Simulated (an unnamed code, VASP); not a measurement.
**CaF2 in VASP and in the unnamed code**

The input INCAR:

```
PREC     = Accurate       # precision mode
ENCUT    = 520            # plane-wave cutoff, eV
EDIFF    = 1E-8           # SCF threshold, eV
ISMEAR   = -1             # smearing method
SIGMA    = 0.02           # smearing width, eV
LREAL    = F              # projectors in reciprocal space
LASPH    = T              # aspherical terms in the spheres
NELM     = 120            # most SCF steps
ALGO     = Normal         # electronic algorithm
ISIF     = 2              # what is computed and relaxed
LWAVE    = F              # write WAVECAR
LCHARG   = F              # write CHGCAR
GGA      = PS             # functional
LEFG     = T            
NBANDS   = 19             # bands
GGA_COMPAT= F
```

Contents of KPOINTS:

```
regular mesh
0
Gamma
  8 8 8
```

The input POSCAR:

```
CaF2
1.0
    0.0000000000      2.7493382755      2.7493382755
    2.7493382755      0.0000000000      2.7493382755
    2.7493382755      2.7493382755      0.0000000000
Ca F
1 2
Direct
    0.0000000000      0.0000000000      0.0000000000
    0.2500000000      0.2500000000      0.2500000000
    0.7500000000      0.7500000000      0.7500000000
```

Input for the unnamed code:

```yaml
crystal:
  lattice:
    - [0.0, 2.7493382755, 2.7493382755]
    - [2.7493382755, 0.0, 2.7493382755]
    - [2.7493382755, 2.7493382755, 0.0]
  atoms:
    - { symbol: Ca, position: [0.0, 0.0, 0.0] }
    - { symbol: F, position: [0.25, 0.25, 0.25] }
    - { symbol: F, position: [0.75, 0.75, 0.75] }
kpoints:
  mp_grid: { grid: [8, 8, 8] }
scf:
  occupations: { method: fermi_dirac, width: 0.02 }
hamiltonian:
  xc: pbesol
  pseudopotentials: { kind: paw }
output:
  forces: true
  stress: true
  eigenvalues: true
  efg: { contact_densities: true }
```

Change from the starting cell: volume scaled by 1.02, PAW files.

Alike in both runs: task electric field gradients; functional PBEsol; k mesh 8 × 8 × 8; occupations fermi-dirac, width 0.02 eV; no spin polarisation.

|  | VASP | unnamed code |
| --- | --- | --- |
| version | VASP 6.6.1 | unnamed code |
| potentials or method | VASP PAW PBE potentials, release 64 (Ca_sv, F) | PAW with the unnamed code's default frozen-core files, scalar-relativistic |
| plane-wave cutoff (eV) | 520 | 420 |
| valence electrons in the cell | 24 | 24 |

```csv
,VASP,unnamed code,unnamed code less VASP
gap on the k mesh at the Fermi level (eV),6.98,7.00,+0.022
pressure (GPa),-3.2,-3.4,-0.19
```

VASP's potentials were made for PBE, not for PBEsol.

Cost of the runs:

- unnamed code: 2.2 s of wall time on 1 thread of an Arm Neoverse V1, started by `dft run input.yaml --threads 1 --pin off --max-ram 6144MiB --backend cpu --events-out ev --progress --plain --runs-dir out`.

Each time is that of a single run on a shared host, so it is rough. A run may also have computed things that aren't shown. The unnamed code was a development build.
